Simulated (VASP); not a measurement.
A run of VASP 6.6.1 is set up as follows.

POSCAR

```
Cd3Fe
1.0
    0.0000000000      3.3620524758      3.3620524758
    3.3620524758      0.0000000000      3.3620524758
    3.3620524758      3.3620524758      0.0000000000
Cd Fe
3 1
Direct
    0.2500000000      0.2500000000      0.2500000000
    0.7500000000      0.7500000000      0.7500000000
    0.5000000000      0.5000000000      0.5000000000
    0.0000000000      0.0000000000      0.0000000000
```

The input INCAR.step1:

```
SYSTEM = Cd3Fe
PREC = Accurate ; ENCUT = 520
ISMEAR = 0 ; SIGMA = 0.1
LREAL = .False. ; LASPH = .True.
NELM = 60 ; NBANDS = 30
GGA = PE ; ALGO = Normal
EDIFF = 1E-4 ; LWAVE = .True.
LCHARG = .False.
```

The input INCAR.step2:

```
SYSTEM = Cd3Fe
PREC = Accurate ; ENCUT = 520
EDIFF = 1E-6 ; ISMEAR = 0
SIGMA = 0.1 ; LREAL = .False.
LASPH = .True. ; NELM = 60
ALGO = Normal ; ISIF = 2
LWAVE = .False. ; LCHARG = .False.
METAGGA = R2SCAN ; LMIXTAU = .True.
NBANDS = 30 ; ISTART = 1
```

Contents of KPOINTS:

```
Automatic mesh
0
Gamma
  12 12 12
  0 0 0
```

Potentials or basis: VASP PAW PBE potentials, release 64 (Cd, Fe).

Run with:

```console
$ cat potpaw_PBE.64/Cd/POTCAR potpaw_PBE.64/Fe/POTCAR > POTCAR
$ cp INCAR.step1 INCAR
$ mpirun -np 1 vasp_std > vasp.out
$ cp INCAR.step2 INCAR
$ mpirun -np 1 vasp_std > vasp.out
```

What does it give for the band gap on the k mesh?

Zero (bands 22 and 23 overlap by 2.95 eV).

Estimate the pressure.

-6.3 GPa.

Caveat: the cell stands under tension; the PAW data sets were made with another functional, which shifts forces and pressure a little; the run has no spin polarisation. Spin polarisation is off, so any magnetic state and its effect on volume and gap are missing.

Cost: the r2SCAN single point behind this (4 atoms in its input) took 15 min of wall time on one MPI rank of Intel Xeon 8259CL. The host was shared with other jobs, which can slow a run.
